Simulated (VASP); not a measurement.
# SnSe2 in VASP: notebook

SnSe2 is run at these levels: PBE+D3(BJ); tasks: single point.

Program: VASP 6.6.1. These are calculated values, not measurements. Logs are shortened: lines on timing, memory, paths and dates and some standing lists are left out, and cuts for length are marked.

### 1 The cell of the first run

The cell holds a slab with vacuum, 3 atoms: a = 3.825 Å, b = 3.825 Å, c = 32.374 Å, α = 90.00°, β = 90.00°, γ = 120.00°.

### 2 Single point, PBE+D3(BJ)

INCAR

```
SYSTEM = SnSe2
PREC     = Accurate       ! precision mode
ENCUT    = 400            ! plane-wave cutoff, eV
EDIFF    = 1E-6           ! SCF threshold, eV
ISMEAR   = 0              ! smearing method
SIGMA    = 0.02           ! smearing width, eV
LREAL    = .False.        ! projectors in reciprocal space
LASPH    = .True.         ! aspherical terms in the spheres
NELM     = 120            ! most SCF steps
ALGO     = Normal         ! electronic algorithm
ISIF     = 2              ! what is computed and relaxed
LWAVE    = .False.        ! write WAVECAR
LCHARG   = .False.        ! write CHGCAR
LDIPOL   = .True.       
IDIPOL   = 3            
DIPOL    = 0.5 0.5 0.500
GGA      = PE             ! functional
IVDW     = 12             ! dispersion correction
NBANDS   = 20             ! bands
GGA_COMPAT= .False.      
NELMDL   = -8
```

KPOINTS

```
regular mesh
0
Gamma
  9 9 1
  0 0 0
```

POSCAR

```
SnSe2
1.0
    3.8250000000      0.0000000000      0.0000000000
   -1.9125000000      3.3125471695      0.0000000000
    0.0000000000      0.0000000000     32.3737046298
Se Sn
2 1
Direct
    0.6666666667      0.3333333333      0.4479979193
    0.3333333333      0.6666666667      0.5520020807
    0.0000000000      0.0000000000      0.5000000000
```

Potentials or basis: VASP PAW PBE potentials, release 64 (Se, Sn_d).

On the command line:

```bash
cat potpaw_PBE.64/Se/POTCAR potpaw_PBE.64/Sn_d/POTCAR > POTCAR
mpirun -np 1 vasp_std > vasp.out
```

OUTCAR:

```text
SYSTEM = SnSe2
   PREC = Accurate
   ENCUT = 400
   EDIFF = 1E-6
   ISMEAR = 0
   LREAL = .False.
   LASPH = .True.
   NELM = 120
   ISIF = 2
   GGA = PE
   IVDW = 12
   NELMDL = -8
 IVDW          = 12

 ion  position               nearest neighbor table
   1  0.667  0.333  0.448-   3 2.78   3 2.78   3 2.78
   2  0.333  0.667  0.552-   3 2.78   3 2.78   3 2.78
   3  0.000  0.000  0.500-   1 2.78   2 2.78   1 2.78   2 2.78   1 2.78   2 2.78

  LATTYP: Found a hexagonal cell.
 ALAT       =     3.8250000000
 C/A-ratio  =     8.4637136287

  Lattice vectors:

 A1 = (   3.8250000000,   0.0000000000,   0.0000000000)
 A2 = (  -1.9125000000,   3.3125471695,   0.0000000000)
 A3 = (   0.0000000000,   0.0000000000,  32.3737046298)

Analysis of symmetry for initial positions (statically):
=====================================================================
 Subroutine PRICEL returns:
 Original cell was already a primitive cell.

 Routine SETGRP: Setting up the symmetry group for a
 hexagonal supercell.

 Subroutine GETGRP returns: Found 12 space group operations
 (whereof 12 operations were pure point group operations)
 out of a pool of 24 trial point group operations.

The static configuration has the point symmetry D_3d.

Analysis of symmetry for dynamics (positions and initial velocities):
=====================================================================
 Subroutine PRICEL returns:
 Original cell was already a primitive cell.

 Routine SETGRP: Setting up the symmetry group for a
 hexagonal supercell.

 Subroutine GETGRP returns: Found 12 space group operations
 (whereof 12 operations were pure point group operations)
 out of a pool of 24 trial point group operations.

The dynamic configuration has the point symmetry D_3d.

 Subroutine INISYM returns: Found 12 space group operations
 (whereof 12 operations are pure point group operations),
 and found     1 'primitive' translations

----------------------------------------------------------------------------------------

                                     Primitive cell

  volume of cell :     410.1908

  direct lattice vectors                    reciprocal lattice vectors
     3.825000000  0.000000000  0.000000000     0.261437908  0.150941247  0.000000000
    -1.912500000  3.312547170  0.000000000     0.000000000  0.301882494  0.000000000
     0.000000000  0.000000000 32.373704630     0.000000000  0.000000000  0.030889267

  length of vectors
     3.825000000  3.825000000 32.373704630     0.301882494  0.301882494  0.030889267

  position of ions in fractional coordinates (direct lattice)
     0.666666667  0.333333333  0.447997919
     0.333333333  0.666666667  0.552002081
     0.000000000  0.000000000  0.500000000

  ion indices of the primitive-cell ions
   primitive index   ion index
                 1           1
                 2           2
                 3           3

----------------------------------------------------------------------------------------

 KPOINTS: regular mesh

Automatic generation of k-mesh.
 Grid dimensions read from file:
 generate k-points for:    9    9    1

 Generating k-lattice:

  Cartesian coordinates                     Fractional coordinates (reciprocal lattice)
     0.029048656  0.016771250  0.000000000     0.111111111  0.000000000  0.000000000
     0.000000000  0.033542499  0.000000000     0.000000000  0.111111111  0.000000000
     0.000000000  0.000000000  0.030889267     0.000000000  0.000000000  1.000000000

  Length of vectors
     0.033542499  0.033542499  0.030889267

  Shift w.r.t. Gamma in fractional coordinates (k-lattice)
     0.000000000  0.000000000  0.000000000

 Subroutine IBZKPT returns following result:
 ===========================================

 Found     12 irreducible k-points:

 Following reciprocal coordinates:
            Coordinates               Weight
  0.000000  0.000000  0.000000      1.000000
  0.111111  0.000000  0.000000      6.000000
  0.222222  0.000000  0.000000      6.000000
  0.333333  0.000000  0.000000      6.000000
  0.444444  0.000000  0.000000      6.000000
  0.111111  0.111111  0.000000      6.000000
  0.222222  0.111111  0.000000     12.000000
  0.333333  0.111111  0.000000     12.000000
  0.444444  0.111111  0.000000      6.000000
  0.222222  0.222222  0.000000      6.000000
  0.333333  0.222222  0.000000     12.000000
  0.333333  0.333333  0.000000      2.000000
   k-points           NKPTS =     12   k-points in BZ     NKDIM =     12   number of bands    NBANDS=     20
   number of dos      NEDOS =    301   number of ions     NIONS =      3
   total plane-waves  NPLWV = 169344
   dimension x,y,z NGX =    28 NGY =   28 NGZ =  216
   dimension x,y,z NGXF=    56 NGYF=   56 NGZF=  432
   ions per type =               2   1
   NGX,Y,Z   is equivalent  to a cutoff of  12.17, 12.17, 11.09 a.u.
   NGXF,Y,Z  is equivalent  to a cutoff of  24.34, 24.34, 22.18 a.u.
 SYSTEM =  SnSe2
   PREC   = accura    normal or accurate (medium, high low for compatibility)
   ISTART =      0    job   : 0-new  1-cont  2-samecut
   ICHARG =      2    charge: 1-file 2-atom 10-const
   ISPIN  =      1    spin polarized calculation?
   LNONCOLLINEAR =      F non collinear calculations
   LSORBIT =      F    spin-orbit coupling
   LASPH  =      T    aspherical Exc in radial PAW
   ENCUT  =  400.0 eV  29.40 Ry    5.42 a.u.   6.24  6.24 52.79*2*pi/ulx,y,z
   NELM   =    120;   NELMIN=  2; NELMDL= -8     # of ELM steps
   EDIFF  = 0.1E-05   stopping-criterion for ELM
   LREAL  =      F    real-space projection
[... 7 lines left out ...]
   TEBEG  =    0.0;   TEEND  =   0.0 temperature during run
   PSTRESS=    0.0 pullay stress
   NELECT =      26.0000    total number of electrons
   NUPDOWN=      -1.0000    fix difference up-down
   EMIN   =  10.00;   EMAX   =-10.00  energy-range for DOS
   EFERMI =   0.00;   METHOD = LEGACY
   ISMEAR =     0;   SIGMA  =   0.02  broadening in eV -4-tet -1-fermi 0-gaus
   EFERMI_NEDOS =   21; number of points for ismear=-14 and -15
   IALGO  =     38    algorithm
   IMIX   =      4    mixing-type and parameters
     AMIX     =   0.40;   BMIX     =  1.00
     AMIX_MAG =   1.60;   BMIX_MAG =  1.00
  volume/ion in A,a.u.               =     136.73       922.70
  Fermi-wavevector in a.u.,A,eV,Ry     =   0.652736  1.233491  5.796950  0.426064
  Thomas-Fermi vector in A             =   1.722751
   LORBIT       =      0    0 simple, 1 ext, 2 COOP (PROOUT), +10 PAW based schemes
   GGA     = PE    functional components
   LHFCALC =     F    Hartree Fock is set to
   AEXX    =    0.0000 exact exchange contribution
   IVDW    =    12    specifies the selected vdW correction
   LEPSILON=     F    determine dielectric tensor
   LRPA    =     F    only Hartree local field effects (RPA)
 non-spin polarized calculation
 Gauss-broadening in eV      SIGMA  =   0.02
  energy-cutoff  :      400.00
  volume of cell :      410.19
 maximum number of plane-waves:      7497
 NGX is ok and might be reduce to    28

 dipolmoment           0.000000      0.000000      0.000000 electrons x Angstroem

 number of electron      26.0000006 magnetization

 dipolmoment           0.000000      0.000000     -0.000000 electrons x Angstroem

 Free energy of the ion-electron system (eV)
  ---------------------------------------------------
  ext. energy  EPLUGINS =         0.00000000
  ---------------------------------------------------
  free energy    TOTEN  =       -11.80612135 eV

  energy without entropy =      -11.80612135  energy(sigma->0) =      -11.80612135

 E-fermi :  -3.8011     XC(G=0):  -2.1704

 val. band max:       -3.8980886187   @ k =   0.1111   0.0000   0.0000
 cond. band min:      -3.3247571673   @ k =   0.4444   0.0000   0.0000
 fundamental gap:      0.5733314514
 Fermi energy:        -3.8011045056

 k-point     1 :       0.0000    0.0000    0.0000
  band No.  band energies     occupation
      1     -25.1703      2.00000
      2     -25.1703      2.00000
      3     -25.1261      2.00000
      4     -25.1188      2.00000
      5     -25.1188      2.00000
      6     -17.2662      2.00000
[... 12 lines left out ...]
     19       1.5296      0.00000
     20       1.9479      0.00000

 k-point     2 :       0.1111    0.0000    0.0000
  band No.  band energies     occupation
      1     -25.1731      2.00000
      2     -25.1652      2.00000
      3     -25.1234      2.00000
      4     -25.1222      2.00000
      5     -25.1192      2.00000
      6     -17.1538      2.00000
[... 12 lines left out ...]
     19       1.8148      0.00000
     20       2.1380      0.00000

 k-point     3 :       0.2222    0.0000    0.0000
  band No.  band energies     occupation
      1     -25.1818      2.00000
      2     -25.1531      2.00000
      3     -25.1317      2.00000
      4     -25.1198      2.00000
      5     -25.1143      2.00000
      6     -16.8349      2.00000
[... 12 lines left out ...]
     19       2.3786      0.00000
     20       2.6387      0.00000

 k-point     4 :       0.3333    0.0000    0.0000
  band No.  band energies     occupation
      1     -25.1938      2.00000
      2     -25.1420      2.00000
      3     -25.1403      2.00000
      4     -25.1177      2.00000
      5     -25.1041      2.00000
      6     -16.3779      2.00000
[... 153 lines left out ...]
 k-point    11 :       0.3333    0.2222    0.0000
  band No.  band energies     occupation
      1     -25.1854      2.00000
      2     -25.1545      2.00000
      3     -25.1367      2.00000
      4     -25.1214      2.00000
      5     -25.0976      2.00000
      6     -15.7718      2.00000
[... 12 lines left out ...]
     19       4.2224      0.00000
     20       4.5019      0.00000

 k-point    12 :       0.3333    0.3333    0.0000
  band No.  band energies     occupation
      1     -25.1701      2.00000
      2     -25.1701      2.00000
      3     -25.1285      2.00000
      4     -25.1285      2.00000
      5     -25.0980      2.00000
      6     -15.5557      2.00000
[... 12 lines left out ...]
     19       4.7876      0.00000
     20       4.7889      0.00000

------------------------ aborting loop because EDIFF is reached ----------------------------------------

 vacuum level on the upper side and lower side of the slab       (xc-potential included)        -0.008        -0.008

 Edisp (eV)   -0.74342

 E8    (eV) :    -0.3468

  FORCE on cell =-STRESS in cart. coord.  units (eV):
  Direction    XX          YY          ZZ          XY          YZ          ZX
  --------------------------------------------------------------------------------------
  -------------------------------------------------------------------------------------
  Total      -0.81551    -0.81551    -2.50203    -0.00000    -0.00000    -0.00000
  in kB      -3.18533    -3.18533    -9.77277    -0.00000    -0.00000    -0.00000
  external pressure =       -5.38 kB  Pullay stress =        0.00 kB

 VOLUME and BASIS-vectors are now :
 -----------------------------------------------------------------------------
  energy-cutoff  :      400.00
  volume of cell :      410.19
      direct lattice vectors                 reciprocal lattice vectors
     3.825000000  0.000000000  0.000000000     0.261437908  0.150941247  0.000000000
    -1.912500000  3.312547170  0.000000000     0.000000000  0.301882494  0.000000000
     0.000000000  0.000000000 32.373704630     0.000000000  0.000000000  0.030889267

 POSITION                                       TOTAL-FORCE (eV/Angst)
 -----------------------------------------------------------------------------------
      1.91250      1.10418     14.50335        -0.000000      0.000000      0.735426
     -0.00000      2.20836     17.87035         0.000000     -0.000000     -0.735426
      0.00000      0.00000     16.18685         0.000000      0.000000      0.000000
 -----------------------------------------------------------------------------------
    total drift:                                0.000000      0.000000      0.000000

  FREE ENERGIE OF THE ION-ELECTRON SYSTEM (eV)
  ---------------------------------------------------
  free  energy   TOTEN  =       -12.5495365485 eV

  energy  without entropy=      -12.5495365485  energy(sigma->0) =      -12.54953655

 vacuum level on the upper side and lower side of the slab         1.873         1.873
```

It took 3.2 min on 1 thread of Intel Xeon (Emerald Rapids), shared host; peak memory 0.4 GiB.

What came out:

```yaml
Free_energy: -12.5495 eV
Largest_force: 0.735 eV/Å
Band_gap_on_the_k_mesh: 0.57 eV (least direct gap 0.97 eV)
Dispersion_energy_per_atom: -0.248 eV
```

Forces on the atoms (eV/Å):
```
Se   0.000  0.000  0.735
Se   0.000  0.000 -0.735
Sn   0.000  0.000  0.000
```

Levels at points of the mesh, in eV from the valence-band top:
| k point | band 11 | band 12 | band 13 | band 14 | band 15 | band 16 |
| --- | --- | --- | --- | --- | --- | --- |
| (0.00, 0.00, 0.00) | -0.38 | -0.04 | -0.04 | 1.39 | 3.15 | 4.55 |

Caveat: semilocal functionals underestimate gaps, and a narrow one can read as zero; spin-orbit coupling is left out, which moves the levels of the heavy elements.

### 3 Single point, PBE+D3(BJ)

This run uses another cell than the first one.

INCAR

```
PREC = Accurate
ENCUT = 400
EDIFF = 1E-6
ISMEAR = 0
SIGMA = 0.02
LREAL = False
LASPH = True
NELM = 120
ALGO = Normal
ISIF = 2
LWAVE = False
LCHARG = False
LDIPOL = True
IDIPOL = 3
DIPOL = 0.5 0.5 0.500
GGA = PE
IVDW = 12
NBANDS = 20
GGA_COMPAT = False
NELMDL = -8
```

KPOINTS

```
regular mesh
0
Gamma
  9 9 1
```

POSCAR

```
SnSe2
1.0
    3.9780000000      0.0000000000      0.0000000000
   -1.9890000000      3.4450490562      0.0000000000
    0.0000000000      0.0000000000     32.3737046298
Se Sn
2 1
Direct
    0.6666666667      0.3333333333      0.4518436330
    0.3333333333      0.6666666667      0.5481563670
    0.0000000000      0.0000000000      0.5000000000
```

Potentials or basis: VASP PAW PBE potentials, release 64 (Se, Sn_d).

On the command line:

```bash
cat potpaw_PBE.64/Se/POTCAR potpaw_PBE.64/Sn_d/POTCAR > POTCAR
mpirun -np 1 vasp_std > vasp.out
```

Wall time 3.5 min (1 thread of Intel Xeon (Emerald Rapids), shared host); peak memory 0.4 GiB.

Results (log left out):

| Quantity | Value |
| --- | --- |
| Free energy | -12.5221 eV |
| Largest force | 0.060 eV/Å |
| Band gap on the k mesh | 0.95 eV (least direct gap 1.14 eV) |
| Dispersion energy per atom | -0.234 eV |

Forces on the atoms (eV/Å):
```
Se   0.000  0.000  0.060
Se   0.000  0.000 -0.060
Sn   0.000  0.000  0.000
```

Levels at points of the mesh, in eV from the valence-band top:
```tsv
k point	band 9	band 10	band 11	band 12	band 13	band 14	band 15	band 16	band 17	band 18
(0.00, 0.00, 0.00)	-0.60	-0.48	-0.48	-0.11	-0.11	1.31	2.89	4.47	4.47	5.85
```

Caveat: spin-orbit coupling is left out, which moves the levels of the heavy elements.
